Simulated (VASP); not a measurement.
The system is BaS.

```xyz
2
Lattice="0.0000 3.2119 3.2119 3.2119 0.0000 3.2119 3.2119 3.2119 0.0000" Properties=species:S:1:pos:R:3 pbc="T T T"
Ba    0.0000    0.0000    0.0000
S     3.2119    3.2119    3.2119
```

Base run:

```yaml
Program: VASP 6.6.1
Functional: HF
Potentials_or_basis: VASP PAW PBE potentials, release 64 (Ba_sv, S)
Cutoff: 520 eV
k_mesh: 6 × 6 × 6
Occupations: gaussian, width 0.01 eV
Spin: no spin polarisation
```

Its results: band gap on the k mesh 9.07 eV (least direct gap 9.28 eV).

Q: The run is repeated on the same cell with these changes: functional from HF to r2SCAN; cutoff from 520 eV to 440 eV; further incar settings from ALGO = Normal; EDIFF = 1e-06; NBANDS = 15 to ALGO = Normal; EDIFF = 1e-08. What comes out?

A: Band gap on the k mesh 2.49 eV (least direct gap 2.63 eV).

Caveats: spin-orbit coupling is left out, which moves the levels of the heavy elements.

A k mesh can miss the band edges.

Timing: of two timed runs behind this (inputs of 2 atoms), the shorter needed 15 min of wall time and the longer 2.2 h, on one MPI rank of Intel Xeon Platinum 8375C (Ice Lake) or Intel Xeon Platinum 8488C (Sapphire Rapids). The hosts were shared with other jobs, which can slow a run.
